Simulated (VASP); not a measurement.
# Zr (P6_3/mmc) in VASP: notebook

The runs below take Zr through single point, with PBEsol.

All numbers are computed with VASP 6.6.1; they aren't measurements. Logs are shortened: lines on timing, memory, paths and dates and some standing lists are left out, and cuts for length are marked.

## 1. The cell of the first run

Symmetry: P6_3/mmc, No. 194, hexagonal system. Conventional cell: a = 3.253 Å, b = 3.253 Å, c = 5.181 Å, α = 90.00°, β = 90.00°, γ = 120.00°. Zr (site symmetry -6m2) has 12 Zr at 3.20 to 3.25 Å within 4.2 Å.

## 2. Single point, PBEsol

INCAR reads:

```
PREC = Accurate
ENCUT = 500
EDIFF = 1E-6
ISMEAR = -1
SIGMA = 0.05
LREAL = False
LASPH = True
NELM = 120
ALGO = Normal
ISIF = 2
LWAVE = False
LCHARG = False
GGA = PS
NBANDS = 19
GGA_COMPAT = False
```

KPOINTS reads:

```
Automatic mesh
0
Gamma
  12 12 7
```

POSCAR reads:

```
Zr
1.0
    3.2534045973      0.0000000000      0.0000000000
   -1.6267022986      2.8175310300      0.0000000000
    0.0000000000      0.0000000000      5.1810870861
Zr
2
Direct
    0.3333333333      0.6666666667      0.2500000000
    0.6666666667      0.3333333333      0.7500000000
```

Potentials or basis: VASP PAW PBE potentials, release 64 (Zr_sv).

Command:

```bash
$ cat potpaw_PBE.64/Zr_sv/POTCAR > POTCAR
$ mpirun -np 1 vasp_std > vasp.out
```

OUTCAR:

```text
PREC = Accurate
   ENCUT = 500
   EDIFF = 1E-6
   ISMEAR = -1
   LREAL = False
   LASPH = True
   NELM = 120
   ISIF = 2
   GGA = PS

 ion  position               nearest neighbor table
   1  0.333  0.667  0.250-   2 3.20   2 3.20   2 3.20   2 3.20   2 3.20   2 3.20
   2  0.667  0.333  0.750-   1 3.20   1 3.20   1 3.20   1 3.20   1 3.20   1 3.20

  LATTYP: Found a hexagonal cell.
 ALAT       =     3.2534045973
 C/A-ratio  =     1.5925123762

  Lattice vectors:

 A1 = (   3.2534045973,   0.0000000000,   0.0000000000)
 A2 = (  -1.6267022986,   2.8175310300,   0.0000000000)
 A3 = (   0.0000000000,   0.0000000000,   5.1810870861)

Analysis of symmetry for initial positions (statically):
=====================================================================
 Subroutine PRICEL returns:
 Original cell was already a primitive cell.

 Routine SETGRP: Setting up the symmetry group for a
 hexagonal supercell.

 Subroutine GETGRP returns: Found 24 space group operations
 (whereof 12 operations were pure point group operations)
 out of a pool of 24 trial point group operations.

The static configuration has the point symmetry D_3d.
 The point group associated with its full space group is D_6h.

Analysis of symmetry for dynamics (positions and initial velocities):
=====================================================================
 Subroutine PRICEL returns:
 Original cell was already a primitive cell.

 Routine SETGRP: Setting up the symmetry group for a
 hexagonal supercell.

 Subroutine GETGRP returns: Found 24 space group operations
 (whereof 12 operations were pure point group operations)
 out of a pool of 24 trial point group operations.

The dynamic configuration has the point symmetry D_3d.
 The point group associated with its full space group is D_6h.

 Subroutine INISYM returns: Found 24 space group operations
 (whereof 12 operations are pure point group operations),
 and found     1 'primitive' translations

----------------------------------------------------------------------------------------

                                     Primitive cell

  volume of cell :      47.4928

  direct lattice vectors                    reciprocal lattice vectors
     3.253404597  0.000000000  0.000000000     0.307370316  0.177460335  0.000000000
    -1.626702299  2.817531030  0.000000000     0.000000000  0.354920670  0.000000000
     0.000000000  0.000000000  5.181087086     0.000000000  0.000000000  0.193009688

  length of vectors
     3.253404597  3.253404597  5.181087086     0.354920670  0.354920670  0.193009688

[... 79 lines left out ...]
   NELM   =    120;   NELMIN=  2; NELMDL= -5     # of ELM steps
   EDIFF  = 0.1E-05   stopping-criterion for ELM
   LREAL  =      F    real-space projection
   EDIFFG = 0.1E-04   stopping-criterion for IOM
   NSW    =      0    number of steps for IOM
   IBRION =     -1    ionic relax: 0-MD 1-quasi-New 2-CG
   NFREE  =      0    steps in history (QN), initial steepest desc. (CG)
   ISIF   =      2    stress and relaxation
   ISYM   =      2    0-nonsym 1-usesym 2-fastsym
   POTIM  = 0.5000    time-step for ionic-motion
   TEBEG  =    0.0;   TEEND  =   0.0 temperature during run
   PSTRESS=    0.0 pullay stress
   NELECT =      24.0000    total number of electrons
   NUPDOWN=      -1.0000    fix difference up-down
   EMIN   =  10.00;   EMAX   =-10.00  energy-range for DOS
   EFERMI =   0.00;   METHOD = LEGACY
   ISMEAR =    -1;   SIGMA  =   0.05  broadening in eV -4-tet -1-fermi 0-gaus
   EFERMI_NEDOS =   21; number of points for ismear=-14 and -15
   IALGO  =     38    algorithm
   IMIX   =      4    mixing-type and parameters
     AMIX     =   0.40;   BMIX     =  1.00
     AMIX_MAG =   1.60;   BMIX_MAG =  1.00
  volume/ion in A,a.u.               =      23.75       160.25
  Fermi-wavevector in a.u.,A,eV,Ry     =   1.303975  2.464156 23.134686  1.700351
  Thomas-Fermi vector in A             =   2.434942
   LORBIT       =      0    0 simple, 1 ext, 2 COOP (PROOUT), +10 PAW based schemes
   GGA     = PS    functional components
   LHFCALC =     F    Hartree Fock is set to
   AEXX    =    0.0000 exact exchange contribution
   IVDW    =     0    specifies the selected vdW correction
   LEPSILON=     F    determine dielectric tensor
   LRPA    =     F    only Hartree local field effects (RPA)
 non-spin polarized calculation
  energy-cutoff  :      500.00
  volume of cell :       47.49
 maximum number of plane-waves:      1222
 NGX is ok and might be reduce to    24

 number of electron      24.0000001 magnetization

 Free energy of the ion-electron system (eV)
  ---------------------------------------------------
  ext. energy  EPLUGINS =         0.00000000
  ---------------------------------------------------
  free energy    TOTEN  =       -18.12832851 eV

  energy without entropy =      -18.10892820  energy(sigma->0) =      -18.11862836

 E-fermi :   8.6496     XC(G=0): -11.1122

 val. band max:        8.6359159627   @ k =   0.3333   0.2500   0.2857
 cond. band min:       8.6515064651   @ k =   0.0000   0.0000   0.4286
 fundamental gap:      0.0155905023
 Fermi energy:         8.6495576893

 k-point     1 :       0.0000    0.0000    0.0000
  band No.  band energies     occupation
      1     -40.1302      2.00000
      2     -39.9865      2.00000
      3     -18.6485      2.00000
      4     -17.8238      2.00000
      5     -17.8238      2.00000
      6     -17.6934      2.00000
[... 505 lines left out ...]
      6     -17.9645      2.00000
[... 11 lines left out ...]
     18      12.3252      0.00000
     19      13.6210      0.00000

 [... further k-points ...]

------------------------ aborting loop because EDIFF is reached ----------------------------------------

  FORCE on cell =-STRESS in cart. coord.  units (eV):
  Direction    XX          YY          ZZ          XY          YZ          ZX
  --------------------------------------------------------------------------------------
  -------------------------------------------------------------------------------------
  Total       -1.4821024     -1.4821024     -1.3617149     -0.0000000     -0.0000000      0.0000000
  in kB      -49.9989762    -49.9989762    -45.9376849     -0.0000000     -0.0000000      0.0000000
  external PRESSURE =     -48.6452124 kB  Pullay stress =       0.0000000 kB

 VOLUME and BASIS-vectors are now :
 -----------------------------------------------------------------------------
  energy-cutoff  :      500.00
  volume of cell :       47.49
      direct lattice vectors                 reciprocal lattice vectors
     3.253404597  0.000000000  0.000000000     0.307370316  0.177460335  0.000000000
    -1.626702299  2.817531030  0.000000000     0.000000000  0.354920670  0.000000000
     0.000000000  0.000000000  5.181087086     0.000000000  0.000000000  0.193009688

 POSITION                                       TOTAL-FORCE (eV/Angst)
 -----------------------------------------------------------------------------------
     -0.00000      1.87835      1.29527         0.000000      0.000000      0.000000
      1.62670      0.93918      3.88582        -0.000000     -0.000000      0.000000
 -----------------------------------------------------------------------------------
    total drift:                               -0.000000      0.000000     -0.000000

  FREE ENERGIE OF THE ION-ELECTRON SYSTEM (eV)
  ---------------------------------------------------
  free  energy   TOTEN  =       -18.1283285098 eV

  energy  without entropy=      -18.1089282036  energy(sigma->0) =      -18.11862836
```

OSZICAR:

```text
N       E                     dE             d eps       ncg     rms          rms(c)
DAV:   1     0.208157838812E+03    0.20816E+03   -0.13015E+04  2888   0.122E+03
DAV:   2    -0.334453160992E+01   -0.21150E+03   -0.20751E+03  3379   0.360E+02
DAV:   3    -0.186174988454E+02   -0.15273E+02   -0.15152E+02  5204   0.699E+01
DAV:   4    -0.189870115999E+02   -0.36951E+00   -0.36899E+00  3403   0.113E+01
DAV:   5    -0.189996560316E+02   -0.12644E-01   -0.12642E-01  4303   0.141E+00    0.145E+01
DAV:   6    -0.182739890182E+02    0.72567E+00   -0.10878E+00  3154   0.759E+00    0.561E+00
DAV:   7    -0.181250223236E+02    0.14897E+00   -0.67000E-01  4140   0.514E+00    0.116E+00
DAV:   8    -0.181281080710E+02   -0.30857E-02   -0.34921E-02  3777   0.146E+00    0.265E-01
DAV:   9    -0.181283481146E+02   -0.24004E-03   -0.18301E-03  3806   0.361E-01    0.242E-02
DAV:  10    -0.181283278283E+02    0.20286E-04   -0.57196E-05  4096   0.403E-02    0.228E-02
DAV:  11    -0.181283285098E+02   -0.68149E-06   -0.93627E-06  3261   0.329E-02
   1 F= -.18128329E+02 E0= -.18118628E+02  d E =-.194003E-01
```

stdout:

```text
POSCAR found type information on POSCAR Zr
 POSCAR found :  1 types and       2 ions
 scaLAPACK will be used
 -----------------------------------------------------------------------------
|                                                                             |
|                                                                             |
|     You enforced a specific xc type in the INCAR file but a different       |
|     I HOPE YOU KNOW WHAT YOU ARE DOING!                                     |
|                                                                             |
 -----------------------------------------------------------------------------

 LDA part: xc-table for (Slater+PW92), standard interpolation
 POSCAR, INCAR and KPOINTS ok, starting setup
 FFT: planning ... GRIDC
 FFT: planning ... GRID_SOFT
 FFT: planning ... GRID
 WAVECAR not read
 entering main loop
```

Run time: 36 s. Hardware: 1 thread of Intel Xeon (Emerald Rapids), shared host; peak memory 0.19 GiB.

What came out:

```yaml
Free_energy: -18.1283 eV
Pressure: -4.9 GPa
Band_gap_on_the_k_mesh: zero (bands 12 and 13 overlap by 1.09 eV)
```

Levels at points of the mesh, in eV from the Fermi level:
```tsv
k point	band 10	band 11	band 12	band 13	band 14	band 15
(0.00, 0.00, 0.00)	-2.99	0.85	0.85	1.00	1.11	1.53
(0.50, 0.00, 0.00)	-2.50	-2.09	-0.25	0.52	0.75	1.42
```

Caveat: the cell stands under tension; the PAW data sets were made with another functional, which shifts forces and pressure a little.

## 3. Single point, PBEsol

This run uses another cell than the first one, of 22.48 Å³/atom.

INCAR reads:

```
SYSTEM = Zr
PREC = Accurate
ENCUT = 500
EDIFF = 1E-6
ISMEAR = -1
SIGMA = 0.05
LREAL = .FALSE.
LASPH = .TRUE.
NELM = 120
ALGO = Normal
ISIF = 2
LWAVE = .FALSE.
LCHARG = .FALSE.
GGA = PS
NBANDS = 19
GGA_COMPAT = .FALSE.
```

KPOINTS reads:

```
regular mesh
0
G
  12 12 7
  0 0 0
```

POSCAR reads:

```
Zr
1.0
    3.1837601757      0.0000000000      0.0000000000
   -1.5918800879      2.7572171917      0.0000000000
    0.0000000000      0.0000000000      5.1219156669
Zr
2
Direct
    0.3333333333      0.6666666667      0.2500000000
    0.6666666667      0.3333333333      0.7500000000
```

Potentials or basis: VASP PAW PBE potentials, release 64 (Zr_sv).

Command:

```bash
$ cat potpaw_PBE.64/Zr_sv/POTCAR > POTCAR
$ mpirun -np 1 vasp_std > vasp.out
```

It took 64 s on 1 thread of Intel Xeon 8481C, shared host; peak memory 0.19 GiB.

Results (log left out):

| Quantity | Value |
| --- | --- |
| Free energy | -18.1678 eV |
| Pressure | 0.0 GPa |
| Band gap on the k mesh | zero (bands 12 and 13 overlap by 1.12 eV) |

Levels at points of the mesh, in eV from the Fermi level:
| k point | band 10 | band 11 | band 12 | band 13 | band 14 | band 15 |
| --- | --- | --- | --- | --- | --- | --- |
| (0.00, 0.00, 0.00) | -3.14 | 0.88 | 0.88 | 0.94 | 1.24 | 1.59 |
| (0.50, 0.00, 0.00) | -2.57 | -2.26 | -0.09 | 0.58 | 0.77 | 1.47 |

Caveat: the PAW data sets were made with another functional, which shifts forces and pressure a little.

The gap in the log of VASP goes by the Fermi energy; the results here count the filled bands.